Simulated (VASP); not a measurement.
Runs of VASP 6.6.1 on NbTe. The structure is that of space group Pm-3m (No. 221), or close to it. The cells are those of the table. 

| cell | k mesh | smearing | gap on the mesh (eV) | pressure (GPa) |
| --- | --- | --- | --- | --- |
| a = 3.563, b = 3.563, c = 3.426 Å, 2 atoms | 6 × 6 × 7 | fermi-dirac 0.05 eV | none | -8.6 |
| a = 3.426 Å, 2 atoms | 7 × 7 × 7 | fermi-dirac 0.05 eV | none | -0.3 |
| a = 3.426 Å, 2 atoms | 5 × 5 × 5 | fermi-dirac 0.04 eV | none | (a) |
| a = 3.426 Å, 2 atoms | 8 × 8 × 8 | gaussian 0.018 eV | none | -0.3 |
| a = 3.357, b = 3.357, c = 3.426 Å, 2 atoms | 7 × 7 × 7 | fermi-dirac 0.05 eV | none | 5.6 |

Alike in all rows: task single point; level PBE; potentials or basis VASP PAW PBE potentials, release 64 (Nb_sv, Te); no spin polarisation; cutoff (eV) 500.

Problem. Estimate the missing entries.

Solution. (a) -0.2.

Caveats: some runs use coarse meshes; spin-orbit coupling is left out, which moves the levels of the heavy elements; an odd number of electrons without spin polarisation forces a metal; a magnetic or distorted state may lie lower; the cell stands under tension (at least some runs); the cell stands under pressure (at least some runs).

A k mesh can miss the band edges, and the runs leave out spin-orbit coupling on Nb, Te.

A gap of «none» marks levels without a gap at the run's occupations.

Timing: 5 timed runs behind this (PBE single point; inputs of 2 atoms) took 9.3 to 28 s of wall time each (median 19 s), on one MPI rank of Intel Xeon (Emerald Rapids) or Intel Xeon 8481C. Launch command: `mpirun -np 1 vasp_std > vasp.out`. The hosts were shared with other jobs, which can slow a run.
